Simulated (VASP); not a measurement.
# Cu (P6_3/mmc) in VASP: vibrations by perturbation theory with LDA

Aim: the vibrations by perturbation theory of Cu with LDA.

Program: VASP 6.6.1. These are calculated values, not measurements. Logs are shortened: lines on timing, memory, paths and dates and some standing lists are left out, and cuts for length are marked.

### 1 The cell of the first run

It takes space group P6_3/mmc (No. 194, hexagonal). Conventional cell: a = 2.409 Å, b = 2.409 Å, c = 3.951 Å, α = 90.00°, β = 90.00°, γ = 120.00°. Within 3.2 Å of Cu (site symmetry -6m2) lie 12 Cu at 2.41 to 2.42 Å.

This isn't the form of Cu at room conditions, which is fcc.

### 2 Vibrations by perturbation theory, LDA

INCAR reads:

```
SYSTEM = Cu
PREC = Accurate
ENCUT = 520
EDIFF = 1E-8
ISMEAR = -1
SIGMA = 0.15
LREAL = .False.
LASPH = .True.
NELM = 80
ALGO = Normal
ISIF = 2
LWAVE = .False.
LCHARG = .False.
GGA = CA
NBANDS = 18
IBRION = 8
NSW = 1
```

KPOINTS reads:

```
Automatic mesh
0
Gamma
  18 18 10
  0 0 0
```

POSCAR reads:

```
Cu
1.0
    2.4094757048      0.0000000000      0.0000000000
   -1.2047378524      2.0866671702      0.0000000000
    0.0000000000      0.0000000000      3.9507373540
Cu
2
Direct
    0.3333333333      0.6666666667      0.2500000000
    0.6666666667      0.3333333333      0.7500000000
```

Potentials or basis: VASP PAW LDA potentials, release 64 (Cu).

On the command line:

```
> cat potpaw_LDA.64/Cu/POTCAR > POTCAR
> mpirun -np 1 vasp_std > vasp.out
```

OUTCAR:

```text
SYSTEM = Cu
   PREC = Accurate
   ENCUT = 520
   EDIFF = 1E-8
   ISMEAR = -1
   LREAL = .False.
   LASPH = .True.
   NELM = 80
   ISIF = 2
   GGA = CA
   IBRION = 8
   NSW = 1

 ion  position               nearest neighbor table
   1  0.333  0.667  0.250-   2 2.42   2 2.42   2 2.42   2 2.42   2 2.42   2 2.42
   2  0.667  0.333  0.750-   1 2.42   1 2.42   1 2.42   1 2.42   1 2.42   1 2.42

  LATTYP: Found a hexagonal cell.
 ALAT       =     2.4094757048
 C/A-ratio  =     1.6396668147

  Lattice vectors:

 A1 = (   2.4094757048,   0.0000000000,   0.0000000000)
 A2 = (  -1.2047378524,   2.0866671702,   0.0000000000)
 A3 = (   0.0000000000,   0.0000000000,   3.9507373540)

Analysis of symmetry for initial positions (statically):
=====================================================================
 Subroutine PRICEL returns:
 Original cell was already a primitive cell.

 Routine SETGRP: Setting up the symmetry group for a
 hexagonal supercell.

 Subroutine GETGRP returns: Found 24 space group operations
 (whereof 12 operations were pure point group operations)
 out of a pool of 24 trial point group operations.

The static configuration has the point symmetry D_3d.
 The point group associated with its full space group is D_6h.

Analysis of symmetry for dynamics (positions and initial velocities):
=====================================================================
 Subroutine PRICEL returns:
 Original cell was already a primitive cell.

 Routine SETGRP: Setting up the symmetry group for a
 hexagonal supercell.

 Subroutine GETGRP returns: Found 24 space group operations
 (whereof 12 operations were pure point group operations)
 out of a pool of 24 trial point group operations.

The dynamic configuration has the point symmetry D_3d.
 The point group associated with its full space group is D_6h.

 Subroutine INISYM returns: Found 24 space group operations
 (whereof 12 operations are pure point group operations),
 and found     1 'primitive' translations

----------------------------------------------------------------------------------------

                                     Primitive cell

  volume of cell :      19.8634

  direct lattice vectors                    reciprocal lattice vectors
     2.409475705  0.000000000  0.000000000     0.415028049  0.239616556  0.000000000
    -1.204737852  2.086667170  0.000000000     0.000000000  0.479233111  0.000000000
     0.000000000  0.000000000  3.950737354     0.000000000  0.000000000  0.253117307

  length of vectors
     2.409475705  2.409475705  3.950737354     0.479233111  0.479233111  0.253117307

  position of ions in fractional coordinates (direct lattice)
     0.333333333  0.666666667  0.250000000
     0.666666667  0.333333333  0.750000000

  ion indices of the primitive-cell ions
   primitive index   ion index
                 1           1
                 2           2

----------------------------------------------------------------------------------------

 KPOINTS: Automatic mesh

Automatic generation of k-mesh.
 Grid dimensions read from file:
 generate k-points for:   18   18   10

 Generating k-lattice:

  Cartesian coordinates                     Fractional coordinates (reciprocal lattice)
     0.023057114  0.013312031  0.000000000     0.055555556  0.000000000  0.000000000
     0.000000000  0.026624062  0.000000000     0.000000000  0.055555556  0.000000000
[... 83 lines left out ...]
   GGA     = CA    functional components
   LHFCALC =     F    Hartree Fock is set to
   AEXX    =    0.0000 exact exchange contribution
   IVDW    =     0    specifies the selected vdW correction
   LEPSILON=     F    determine dielectric tensor
   LRPA    =     F    only Hartree local field effects (RPA)
 non-spin polarized calculation
  energy-cutoff  :      520.00
  volume of cell :       19.86
 maximum number of plane-waves:       555
 NGX is ok and might be reduce to    18

--------------------------------------- Ionic step        1  -------------------------------------------

 number of electron      22.0000033 magnetization

 Free energy of the ion-electron system (eV)
  ---------------------------------------------------
  ext. energy  EPLUGINS =         0.00000000
  ---------------------------------------------------
  free energy    TOTEN  =        -9.28519232 eV

  energy without entropy =       -9.23952633  energy(sigma->0) =       -9.26235933

 E-fermi :   9.7151     XC(G=0): -14.1479

 val. band max:        9.6990064382   @ k =   0.2222   0.2222   0.5000
 cond. band min:       9.7243642118   @ k =   0.5000  -0.0000   0.0000
 fundamental gap:      0.0253577736
 Fermi energy:         9.7150781102

 k-point     1 :       0.0000    0.0000    0.0000
  band No.  band energies     occupation
      1      -1.0255      2.00000
      2       3.5054      2.00000
      3       6.0224      2.00000
      4       6.1191      2.00000
      5       6.1191      2.00000
      6       6.3910      2.00000
[... 481 lines left out ...]
      5       5.9570      2.00000
      6       6.1488      2.00000
[... 10 lines left out ...]
     17      23.7484      0.00000
     18      30.1906      0.00000

 [... further k-points ...]

------------------------ aborting loop because EDIFF is reached ----------------------------------------

  FORCE on cell =-STRESS in cart. coord.  units (eV):
  Direction    XX          YY          ZZ          XY          YZ          ZX
  --------------------------------------------------------------------------------------
  -------------------------------------------------------------------------------------
  Total        2.8449174      2.8449174      2.8361327      0.0000000      0.0000000      0.0000000
  in kB      229.4702307    229.4702307    228.7616571      0.0000000      0.0000000      0.0000000
  external PRESSURE =     229.2340395 kB  Pullay stress =       0.0000000 kB

 VOLUME and BASIS-vectors are now :
 -----------------------------------------------------------------------------
  energy-cutoff  :      520.00
  volume of cell :       19.86
      direct lattice vectors                 reciprocal lattice vectors
     2.409475705  0.000000000  0.000000000     0.415028049  0.239616556  0.000000000
    -1.204737852  2.086667170  0.000000000     0.000000000  0.479233111  0.000000000
     0.000000000  0.000000000  3.950737354     0.000000000  0.000000000  0.253117307

 POSITION                                       TOTAL-FORCE (eV/Angst)
 -----------------------------------------------------------------------------------
     -0.00000      1.39111      0.98768         0.000000     -0.000000      0.000000
      1.20474      0.69556      2.96305        -0.000000      0.000000      0.000000
 -----------------------------------------------------------------------------------
    total drift:                               -0.000000      0.000000     -0.000000

  FREE ENERGIE OF THE ION-ELECTRON SYSTEM (eV)
  ---------------------------------------------------
  free  energy   TOTEN  =        -9.2851923238 eV

  energy  without entropy=       -9.2395263350  energy(sigma->0) =       -9.26235933

[... ionic steps 2 to 3 ...]

--------------------------------------- Ionic step        4  -------------------------------------------

------------------------ aborting loop because EDIFF is reached ----------------------------------------

[... ionic steps 5 to 5 ...]

--------------------------------------- Ionic step        6  -------------------------------------------

 Free energy of the ion-electron system (eV)
  ---------------------------------------------------
  ---------------------------------------------------
  free energy    TOTEN  =        -0.25373919 eV

  energy without entropy =       -0.25373919

------------------------ aborting loop because EDIFF is reached ----------------------------------------

 INTERNAL STRAIN TENSOR  FOR ION    1  DIRECTION 3   (eV/Angst):
 -----------------------------------------------------------------------------
     0.00001  0.00000  0.00000
     0.00000  0.00001 -0.00000
     0.00000  0.00000  0.01197

 INTERNAL STRAIN TENSOR FOR ION    2 for displacements in x,y,z  (eV/Angst):
          X           Y           Z          XY          YZ          ZX
  --------------------------------------------------------------------------------
  x     0.00000     0.00000     0.00000     2.76387     0.00000     0.00000
  y     2.76387    -2.76387    -0.00000     0.00000     0.00000     0.00000
  z     0.00000     0.00000     0.00000     0.00000     0.00000     0.00000

 SECOND DERIVATIVES (NOT SYMMETRIZED)
 ------------------------------------
               1X          1Y          1Z          2X          2Y          2Z
  1X    -2.158068    0.000000    0.000000    2.158068    0.000000    0.000000
  1Y     0.000000   -2.158068    0.000000    0.000000    2.158068    0.000000
  1Z    -0.000000    0.000000  -13.124253    0.000000    0.000000   13.124253
  2X     2.158068    0.000000    0.000000   -2.158068    0.000000    0.000000
  2Y     0.000000    2.158068    0.000000    0.000000   -2.158068    0.000000
  2Z     0.000000    0.000000   13.124253   -0.000000    0.000000  -13.124253

 Eigenvectors and eigenvalues of the dynamical matrix
 ----------------------------------------------------

   1 f  =   10.047521 THz    63.130435 2PiTHz  335.149219 cm-1    41.553189 meV
             X         Y         Z           dx          dy          dz
     -0.000000  1.391111  0.987684     0.000000   -0.000000    0.707107
      1.204738  0.695556  2.963053    -0.000000    0.000000   -0.707107
[... 16 lines left out ...]
   5 f  =    0.000000 THz     0.000000 2PiTHz    0.000002 cm-1     0.000000 meV
             X         Y         Z           dx          dy          dz
     -0.000000  1.391111  0.987684     0.707107   -0.000000   -0.000000
      1.204738  0.695556  2.963053     0.707107   -0.000000   -0.000000

   6 f/i=    0.000000 THz     0.000000 2PiTHz    0.000002 cm-1     0.000000 meV
             X         Y         Z           dx          dy          dz
     -0.000000  1.391111  0.987684     0.000000    0.707093    0.004406
      1.204738  0.695556  2.963053     0.000000    0.707093    0.004406

--------------------------------------------------------------------------------------------------------

 ELASTIC MODULI CONTR FROM IONIC RELAXATION (kBar)
 Direction    XX          YY          ZZ          XY          YZ          ZX
 --------------------------------------------------------------------------------
 XX        -285.5134    285.5134      0.0000     -0.0000      0.0000      0.0000
 YY         285.5134   -285.5134     -0.0000      0.0000      0.0000      0.0000
 ZZ           0.0000     -0.0000     -0.0000      0.0000      0.0000      0.0000
 XY          -0.0000      0.0000      0.0000   -285.5134      0.0000      0.0000
 YZ           0.0000      0.0000      0.0000      0.0000      0.0000      0.0000
 ZX           0.0000      0.0000      0.0000      0.0000      0.0000      0.0000
 --------------------------------------------------------------------------------
```

Wall time 13 min (1 thread of Oxide Virtual Turin-like, shared host); peak memory 0.66 GiB.

Results:

```
Highest phonon frequency at Γ : 335 cm⁻¹
```

Phonon frequencies in cm⁻¹ (negative: imaginary):
```tsv
q point	frequencies
(0.000, 0.000, 0.000)	0 0 0 136 136 335
```

Caveat: the cell stands under pressure or tension, which shifts response properties.
